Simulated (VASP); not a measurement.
# Si4IrPt: single point with PBE

Crystal: Si4IrPt.

```
CELL_PARAMETERS angstrom
0.00000 3.49923 3.49923
3.49923 0.00000 3.49923
3.49923 3.49923 0.00000
ATOMIC_POSITIONS crystal
Si 0.62528 0.62528 0.62528
Si 0.12417 0.62528 0.62528
Si 0.62528 0.62528 0.12417
Si 0.62528 0.12417 0.62528
Ir 0.00000 0.00000 0.00000
Pt 0.25000 0.25000 0.25000
```

The cell was generated, and may not be a known phase.

```json
{
  "Program": "VASP 6.6.1",
  "Task": "single point",
  "Functional": "PBE",
  "Potentials or basis": "VASP PAW PBE potentials, release 64 (Si, Ir, Pt)",
  "Cutoff": "500 eV",
  "k mesh": "10 × 10 × 10",
  "Occupations": "gaussian, width 0.1 eV",
  "Spin": "no spin polarisation",
  "Dipole correction": "no",
  "Further INCAR settings": "ALGO = Normal; EDIFF = 1e-06; NBANDS = 26"
}
```

```
Pressure               : -0.1 GPa
Band gap on the k mesh : zero (an odd number of electrons rules out a gap without spin polarisation)
```

Forces in eV/Å, atoms in the order of the input:
```
Si   0.001  0.001  0.001
Si   0.001 -0.001 -0.001
Si  -0.001 -0.001  0.001
Si  -0.001  0.001 -0.001
Ir   0.000  0.000  0.000
Pt   0.000  0.000  0.000
```

Levels at points of the mesh, in eV from the Fermi level:
```csv
k point,band 15,band 16,band 17,band 18,band 19,band 20,band 21,band 22
"(0.00, 0.00, 0.00)",-1.72,-1.72,0.48,0.48,0.48,1.60,1.60,1.60
"(0.50, 0.00, 0.00)",-1.43,-0.64,-0.64,-0.54,0.68,1.68,1.84,1.84
"(0.50, 0.50, 0.00)",-1.59,-1.10,1.28,1.28,1.90,2.03,2.83,2.83
```

It took 87 s on 1 thread of Intel(R) Xeon(R) Processor (Emerald Rapids), with other jobs on the host, peak memory 0.27 GiB.

Caveat: spin-orbit coupling is left out, which moves the levels of the heavy elements; an odd number of electrons without spin polarisation forces a metal; a magnetic or distorted state may lie lower.
